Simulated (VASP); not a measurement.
Wanted: the native input for a VASP 6.6.1 run.

```yaml
Task: single point
Functional: LDA
Potentials_or_basis: VASP PAW LDA potentials, release 64 (Rh_pv)
Cutoff: 500 eV
k_mesh: 20 × 20 × 20
Occupations: gaussian, width 0.1 eV
Spin: no spin polarisation
Dipole_correction: no
Further_INCAR_settings: ALGO = Normal; EDIFF = 1e-06; NBANDS = 14
```

The structure of Rh lies in POSCAR:

```
Rh
1.0
    0.0000000000      1.8187603197      1.8187603197
    1.8187603197      0.0000000000      1.8187603197
    1.8187603197      1.8187603197      0.0000000000
Rh
1
Direct
    0.0000000000      0.0000000000      0.0000000000
```

The input as run:

INCAR

```
ALGO = Normal ; EDIFF = 1E-6
ENCUT = 500 ; GGA = CA
GGA_COMPAT = False ; ISIF = 2
ISMEAR = 0 ; LASPH = True
LCHARG = False ; LREAL = False
LWAVE = False ; NBANDS = 14
NELM = 120 ; PREC = Accurate
SIGMA = 0.1
```

KPOINTS

```
k-points
0
Gamma
  20 20 20
```

Potentials or basis: VASP PAW LDA potentials, release 64 (Rh_pv).

Launch:

```bash
$ cat potpaw_LDA.64/Rh_pv/POTCAR > POTCAR
$ mpirun -np 1 vasp_std > vasp.out
```

Results of the run:

```yaml
Pressure: 39.4 GPa
Band_gap_on_the_k_mesh: zero (an odd number of electrons rules out a gap without spin polarisation)
```

Caveat: the cell stands under pressure.

Wall time 27 s on 1 thread of Intel Xeon 8481C (shared host), peak memory 0.15 GiB.
